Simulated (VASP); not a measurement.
# CmSe (Fm-3m) in VASP: a series of runs

Runs on CmSe. Level: PBE+U. Tasks: single point.

All numbers are computed with VASP 6.6.1; they aren't measurements. Logs are shortened: lines on timing, memory, paths and dates and some standing lists are left out, and cuts for length are marked.

## 1. The cell of the first run

Symmetry: Fm-3m, No. 225, cubic system. Conventional cell: a = 5.882 Å, b = 5.882 Å, c = 5.882 Å, α = 90.00°, β = 90.00°, γ = 90.00°. Cm (site symmetry m-3m) has 6 Se at 2.94 Å within 3.9 Å. Within 3.9 Å of Se (site symmetry m-3m) lie 6 Cm at 2.94 Å.

## 2. Single point, PBE+U, non-collinear spin, typed start, spin-orbit coupling

INCAR reads:

```
  ALGO = Normal
  EDIFF = 1E-6
  ENCUT = 520
  GGA = PE
  GGA_COMPAT = False
  ISIF = 2
  ISMEAR = 0
  LASPH = True
  LCHARG = False
  LDAU = True
  LDAUJ = 0.7 0
  LDAUL = 3 -1
  LDAUPRINT = 1
  LDAUTYPE = 1
  LDAUU = 2 0
  LMAXMIX = 6
  LORBIT = 11
  LORBMOM = True
  LREAL = False
  LSORBIT = True
  LWAVE = False
  MAGMOM = 4.041 4.041 4.041 0 0 0
  NBANDS = 36
  NELM = 150
  PREC = Accurate
  SIGMA = 0.05
```

KPOINTS reads:

```
k-points
0
Gamma
  6 6 6
```

POSCAR reads:

```
CmSe
1.0
    0.0000000000      2.9408879510      2.9408879510
    2.9408879510      0.0000000000      2.9408879510
    2.9408879510      2.9408879510      0.0000000000
Cm Se
1 1
Direct
    0.5000000000      0.5000000000      0.5000000000
    0.0000000000      0.0000000000      0.0000000000
```

Potentials or basis: VASP PAW PBE potentials, release 64 (Cm, Se).

Command:

```bash
$ cat potpaw_PBE.64/Cm/POTCAR potpaw_PBE.64/Se/POTCAR > POTCAR
$ mpirun -np 1 vasp_ncl > vasp.out
```

OUTCAR:

```text
EDIFF = 1E-6
   ENCUT = 520
   GGA = PE
   ISIF = 2
   ISMEAR = 0
   LASPH = True
   LORBIT = 11
   LREAL = False
   LSORBIT = True
   NELM = 150
   PREC = Accurate

 ion  position               nearest neighbor table
   1  0.500  0.500  0.500-   2 2.94   2 2.94   2 2.94   2 2.94   2 2.94   2 2.94
   2  0.000  0.000  0.000-   1 2.94   1 2.94   1 2.94   1 2.94   1 2.94   1 2.94

  LATTYP: Found a face centered cubic cell.
 ALAT       =     5.8817759020

  Lattice vectors:

 A1 = (   0.0000000000,   2.9408879510,   2.9408879510)
 A2 = (   2.9408879510,   0.0000000000,   2.9408879510)
 A3 = (   2.9408879510,   2.9408879510,   0.0000000000)

Analysis of symmetry for initial positions (statically):
=====================================================================
 Subroutine PRICEL returns:
 Original cell was already a primitive cell.

 Routine SETGRP: Setting up the symmetry group for a
 face centered cubic supercell.

 Subroutine GETGRP returns: Found 48 space group operations
 (whereof 48 operations were pure point group operations)
 out of a pool of 48 trial point group operations.

The static configuration has the point symmetry O_h .

Analysis of symmetry for dynamics (positions and initial velocities):
=====================================================================
 Subroutine PRICEL returns:
 Original cell was already a primitive cell.

 Routine SETGRP: Setting up the symmetry group for a
 face centered cubic supercell.

 Subroutine GETGRP returns: Found 48 space group operations
 (whereof 48 operations were pure point group operations)
 out of a pool of 48 trial point group operations.

The dynamic configuration has the point symmetry O_h .

Analysis of structural, dynamic, and magnetic symmetry:
=====================================================================
 Subroutine PRICEL returns:
 Original cell was already a primitive cell.

 Routine SETGRP: Setting up the symmetry group for a
 face centered cubic supercell.

 Subroutine GETGRP returns: Found  6 space group operations
 (whereof  6 operations were pure point group operations)
 out of a pool of 48 trial point group operations.

The overall configuration has the point symmetry S_6 .

 Subroutine INISYM returns: Found  6 space group operations
 (whereof  6 operations are pure point group operations),
 and found     1 'primitive' translations

----------------------------------------------------------------------------------------

                                     Primitive cell

  volume of cell :      50.8704

  direct lattice vectors                    reciprocal lattice vectors
     0.000000000  2.940887951  2.940887951    -0.170016678  0.170016678  0.170016678
     2.940887951  0.000000000  2.940887951     0.170016678 -0.170016678  0.170016678
     2.940887951  2.940887951  0.000000000     0.170016678  0.170016678 -0.170016678

  length of vectors
     4.159043626  4.159043626  4.159043626     0.294477525  0.294477525  0.294477525

  position of ions in fractional coordinates (direct lattice)
     0.500000000  0.500000000  0.500000000
     0.000000000  0.000000000  0.000000000

  ion indices of the primitive-cell ions
   primitive index   ion index
                 1           1
                 2           2

----------------------------------------------------------------------------------------

 KPOINTS: k-points

Automatic generation of k-mesh.
 Grid dimensions read from file:
 generate k-points for:    6    6    6

 Generating k-lattice:

  Cartesian coordinates                     Fractional coordinates (reciprocal lattice)
    -0.028336113  0.028336113  0.028336113     0.166666667  0.000000000  0.000000000
     0.028336113 -0.028336113  0.028336113     0.000000000  0.166666667  0.000000000
[... 153 lines left out ...]
  o =  0.9822  v =  0.3117  0.0492  0.2449  0.3601 -0.2537 -0.0676 -0.0061  0.2146 -0.0013  0.0565  0.0013 -0.0550 -0.2126  0.2103      0.0000  0.0482 -0.2586  0.3531  0.2499  0.0690 -0.3116  0.2164 -0.1330  0.0763  0.1304  0.0774  0.0021 -0.2206
  o =  0.9839  v =  0.3717 -0.1714 -0.0455 -0.1827  0.3343 -0.2634 -0.0004  0.0884 -0.1254  0.0678 -0.2556  0.0676  0.0001 -0.0885      0.0000  0.1711 -0.3344  0.1825  0.0459 -0.2637  0.3717  0.0523 -0.0001 -0.2033 -0.0001  0.2034 -0.1939  0.0522
  o =  0.9840  v = -0.3940 -0.0000 -0.2123 -0.2160  0.0450 -0.1911 -0.2503 -0.0190 -0.0000 -0.2536 -0.1541 -0.1193  0.0255 -0.1129      0.0000 -0.0000  0.1167  0.4578  0.2383 -0.0900 -0.3041 -0.2006 -0.0000 -0.1204  0.0552  0.2542  0.0712 -0.1667
  o =  0.9843  v = -0.2773  0.0000  0.2678 -0.0675  0.3306  0.0461  0.2716 -0.2528 -0.0000  0.0910 -0.1925  0.0206 -0.1632  0.0771      0.0000  0.0000 -0.3345  0.0068  0.2724  0.4450 -0.0567 -0.0258  0.0000  0.0020 -0.1565  0.0885  0.2009  0.2422
  o =  0.9846  v = -0.3366 -0.0746  0.2878  0.1422  0.1417 -0.3437 -0.0527 -0.0199  0.2214  0.2535 -0.0170  0.2470 -0.0192  0.0001      0.0000  0.0874 -0.1891 -0.1665 -0.3138 -0.2935 -0.3325 -0.1246 -0.0174  0.0212  0.0013 -0.0606 -0.2442 -0.1262
  o =  0.9852  v = -0.1320 -0.7226 -0.1927  0.1739 -0.1928 -0.0282  0.1165 -0.1854 -0.3305  0.0869  0.1406  0.0353 -0.0834  0.0822      0.0000  0.1804  0.0483 -0.0434  0.0480 -0.1130 -0.0621  0.0057 -0.1985 -0.0062  0.0844  0.0796  0.1390  0.1663

 number of electron      24.0000001 magnetization       3.3374439      3.3374439      3.3374439

 Free energy of the ion-electron system (eV)
  ---------------------------------------------------
  ext. energy  EPLUGINS =         0.00000000
  ---------------------------------------------------
  free energy    TOTEN  =       -28.70441299 eV

  energy without entropy =      -28.70232278  energy(sigma->0) =      -28.70336788

 E-fermi :   8.9695     XC(G=0): -10.6523

 val. band max:        8.9636372821   @ k =   0.1667   0.1667   0.3333
 cond. band min:       8.9749574514   @ k =  -0.1667   0.1667   0.0000
 fundamental gap:      0.0113201694
 Fermi energy:         8.9694568135

 k-point     1 :       0.0000    0.0000    0.0000
  band No.  band energies     occupation
      1     -43.4563      1.00000
      2     -40.4249      1.00000
      3     -19.7461      1.00000
      4     -18.9863      1.00000
      5     -10.6119      1.00000
      6      -9.7318      1.00000
[... 925 lines left out ...]
     35      12.2746      0.00000
     36      12.4350      0.00000

 [... further k-points ...]

------------------------ aborting loop because EDIFF is reached ----------------------------------------

  FORCE on cell =-STRESS in cart. coord.  units (eV):
  Direction    XX          YY          ZZ          XY          YZ          ZX
  --------------------------------------------------------------------------------------
  -------------------------------------------------------------------------------------
  Total       -0.0693517     -0.0693517     -0.0693517     -0.0099538     -0.0099538     -0.0099538
  in kB       -2.1842495     -2.1842495     -2.1842495     -0.3134985     -0.3134985     -0.3134985
  external PRESSURE =      -2.1842495 kB  Pullay stress =       0.0000000 kB

 VOLUME and BASIS-vectors are now :
 -----------------------------------------------------------------------------
  energy-cutoff  :      520.00
  volume of cell :       50.87
      direct lattice vectors                 reciprocal lattice vectors
     0.000000000  2.940887951  2.940887951    -0.170016678  0.170016678  0.170016678
     2.940887951  0.000000000  2.940887951     0.170016678 -0.170016678  0.170016678
     2.940887951  2.940887951  0.000000000     0.170016678  0.170016678 -0.170016678

 POSITION                                       TOTAL-FORCE (eV/Angst)
 -----------------------------------------------------------------------------------
      2.94089      2.94089      2.94089        -0.000000     -0.000000     -0.000000
      0.00000      0.00000      0.00000         0.000000      0.000000      0.000000
 -----------------------------------------------------------------------------------
    total drift:                               -0.000000     -0.000000     -0.000000

  FREE ENERGIE OF THE ION-ELECTRON SYSTEM (eV)
  ---------------------------------------------------
  free  energy   TOTEN  =       -28.7044129871 eV

  energy  without entropy=      -28.7023227786  energy(sigma->0) =      -28.70336788

 orbital moment (x)

 # of ion     p       d       f       tot
 ------------------------------------------------
  1        -0.045  -0.012   0.391   0.334
  2         0.001  -0.001   0.000   0.000
 ------------------------------------------------
           -0.044  -0.013   0.391   0.334

 orbital moment (y)

 # of ion     p       d       f       tot
 ------------------------------------------------
  1        -0.045  -0.012   0.391   0.334
  2         0.001  -0.001   0.000   0.000
 ------------------------------------------------
           -0.044  -0.013   0.391   0.334

 orbital moment (z)

 # of ion     p       d       f       tot
 ------------------------------------------------
  1        -0.045  -0.012   0.391   0.334
  2         0.001  -0.001   0.000   0.000
 ------------------------------------------------
           -0.044  -0.013   0.391   0.334

 Spin-Orbit-Coupling matrix elements

 Ion:    1  E_soc:     -9.0405880
 l=   1
     0.0000000    -1.1039278    -1.1039278
    -1.1039278     0.0000000    -1.1039278
    -1.1039278    -1.1039278     0.0000000
 l=   2
     0.0000000    -0.0030829     0.0000000    -0.0030829    -0.0102002
    -0.0030829     0.0000000    -0.0076501    -0.0030829    -0.0025500
     0.0000000    -0.0076501     0.0000000    -0.0076501     0.0000000
    -0.0030829    -0.0030829    -0.0076501     0.0000000    -0.0025500
    -0.0102002    -0.0025500     0.0000000    -0.0025500     0.0000000
 l=   3
     0.0000000    -0.0406433     0.0000000     0.0000000     0.0000000    -0.0405209    -0.2550691
    -0.0406433     0.0000000    -0.0677388     0.0000000    -0.0677389    -0.1083822    -0.0406433
     0.0000000    -0.0677388     0.0000000    -0.1694226    -0.0261025    -0.0712280     0.0000000
     0.0000000     0.0000000    -0.1694226     0.0000000    -0.1694226     0.0000000     0.0000000
     0.0000000    -0.0677389    -0.0261025    -0.1694226     0.0000000    -0.0712280     0.0000000
    -0.0405209    -0.1083822    -0.0712280     0.0000000    -0.0712280     0.0000000    -0.0405209
    -0.2550691    -0.0406433     0.0000000     0.0000000     0.0000000    -0.0405209     0.0000000

 Ion:    2  E_soc:     -0.0430474
 l=   1
     0.0000000    -0.0072155    -0.0072155
    -0.0072155     0.0000000    -0.0072155
    -0.0072155    -0.0072155     0.0000000
 l=   2
     0.0000000    -0.0000143     0.0000000    -0.0000143     0.0000552
    -0.0000143     0.0000000     0.0000414    -0.0000143     0.0000138
     0.0000000     0.0000414     0.0000000     0.0000414     0.0000000
    -0.0000143    -0.0000143     0.0000414     0.0000000     0.0000138
     0.0000552     0.0000138     0.0000000     0.0000138     0.0000000
 l=   3
     0.0000000     0.0000000     0.0000000     0.0000000     0.0000000     0.0000000     0.0000000
     0.0000000     0.0000000     0.0000000     0.0000000     0.0000000     0.0000000     0.0000000
     0.0000000     0.0000000     0.0000000     0.0000000     0.0000000     0.0000000     0.0000000
     0.0000000     0.0000000     0.0000000     0.0000000     0.0000000     0.0000000     0.0000000
     0.0000000     0.0000000     0.0000000     0.0000000     0.0000000     0.0000000     0.0000000
     0.0000000     0.0000000     0.0000000     0.0000000     0.0000000     0.0000000     0.0000000
     0.0000000     0.0000000     0.0000000     0.0000000     0.0000000     0.0000000     0.0000000

 total charge

# of ion       s       p       d       f       tot
--------------------------------------------------
    1        2.125   7.099   0.768   7.064  17.057
    2        1.434   2.446   0.047   0.000   3.927
--------------------------------------------------
tot          3.560   9.545   0.816   7.064  20.984

 magnetization (x)

# of ion       s       p       d       f       tot
--------------------------------------------------
    1        0.010   0.013   0.071   3.185   3.279
    2       -0.001  -0.023   0.004   0.000  -0.020
--------------------------------------------------
tot          0.008  -0.010   0.075   3.185   3.259

 magnetization (y)

# of ion       s       p       d       f       tot
--------------------------------------------------
    1        0.010   0.013   0.071   3.185   3.279
    2       -0.001  -0.023   0.004   0.000  -0.020
--------------------------------------------------
tot          0.008  -0.010   0.075   3.185   3.259

 magnetization (z)

# of ion       s       p       d       f       tot
--------------------------------------------------
    1        0.010   0.013   0.071   3.185   3.279
    2       -0.001  -0.023   0.004   0.000  -0.020
--------------------------------------------------
tot          0.008  -0.010   0.075   3.185   3.259
```

It took 4.9 min on 1 thread of Intel Xeon Platinum 8488C (Sapphire Rapids), shared host; peak memory 0.38 GiB.

Results:

| Quantity | Value |
| --- | --- |
| Free energy | -28.7044 eV |
| Pressure | -0.2 GPa |
| Net moment | 5.78 μB per cell |
| Valence electrons inside the program's atomic spheres | Cm 17.06; Se 3.93 |

Moments on the atoms (μB; x, y, z):
```
Cm   3.28  3.28  3.28
Se  -0.02 -0.02 -0.02
```

Caveat: the magnetic or orbital state may not be the lowest. The state reached can hang on the start; a lower one may exist.

## 3. Single point, PBE+U, collinear spin

This run uses another cell than the first one, of 25.50 Å³/atom.

INCAR reads:

```
  ALGO = Normal
  EDIFF = 1E-6
  ENCUT = 520
  GGA = PE
  ISIF = 2
  ISMEAR = 0
  ISPIN = 2
  LASPH = T
  LCHARG = T
  LDAU = T
  LDAUJ = 0 0
  LDAUL = 3 -1
  LDAUPRINT = 1
  LDAUTYPE = 2
  LDAUU = 1.3 0
  LELF = T
  LMAXMIX = 6
  LORBIT = 11
  LREAL = F
  LVHAR = T
  LWAVE = F
  MAGMOM = 7.26 0
  NBANDS = 23
  NELM = 150
  PREC = Accurate
  SIGMA = 0.05
```

KPOINTS reads:

```
k-points
0
Gamma
  8 8 8
```

POSCAR reads:

```
CmSe
1.0
    0.0000000000      2.9432228654      2.9432228654
    2.9432228654      0.0000000000      2.9432228654
    2.9432228654      2.9432228654      0.0000000000
Cm Se
1 1
Direct
    0.5000000000      0.5000000000      0.5000000000
    0.0000000000      0.0000000000      0.0000000000
```

Potentials or basis: VASP PAW PBE potentials, release 64 (Cm, Se).

Command:

```bash
$ cat potpaw_PBE.64/Cm/POTCAR potpaw_PBE.64/Se/POTCAR > POTCAR
$ mpirun -np 1 vasp_std > vasp.out
```

It took 90 s on 1 thread of Intel Xeon Platinum 8488C (Sapphire Rapids), shared host; peak memory 0.25 GiB.

Results (log left out):

| Quantity | Value |
| --- | --- |
| Free energy | -24.2002 eV |
| Pressure | -0.6 GPa |
| Net moment | 6.79 μB per cell |
| Site moments | Cm +6.64; Se -0.05 μB |
| Valence electrons inside the program's atomic spheres | Cm 16.20; Se 3.93 |

Levels at points of the mesh, in eV from the Fermi level:
Spin up:
```csv
k point,band 12,band 13,band 14,band 15,band 16,band 17,band 18,band 19
"(0.00, 0.00, 0.00)",-3.94,-1.79,-1.79,-1.79,-0.22,-0.20,-0.20,-0.20
"(0.50, 0.00, 0.00)",-4.03,-4.03,-3.94,-3.94,2.50,2.51,2.66,2.66
"(0.50, 0.50, 0.00)",-4.05,-3.95,-2.55,-2.55,-2.17,1.35,2.02,3.85
```
Spin down:
```tsv
k point	band 5	band 6	band 7	band 8	band 9	band 10	band 11	band 12	band 13	band 14
(0.00, 0.00, 0.00)	-14.94	-3.29	-3.29	-3.29	0.20	0.51	0.59	0.59	0.59	1.20
(0.50, 0.00, 0.00)	-13.53	-6.64	-4.66	-4.66	0.31	0.71	0.71	0.97	0.97	1.08
(0.50, 0.50, 0.00)	-14.42	-4.41	-3.58	-3.58	-1.63	0.82	0.87	0.95	0.95	1.06
```

Eigenvalues of the final occupation matrices:
```tsv
site	spin	trace	eigenvalues
site 1 f	1	6.88	0.98 0.98 0.98 0.98 0.98 0.98 0.98
site 1 f	2	0.22	0.02 0.02 0.02 0.04 0.04 0.04 0.04
```

Caveat: the magnetic or orbital state may not be the lowest; spin-orbit coupling is left out, which moves the levels of the heavy elements.
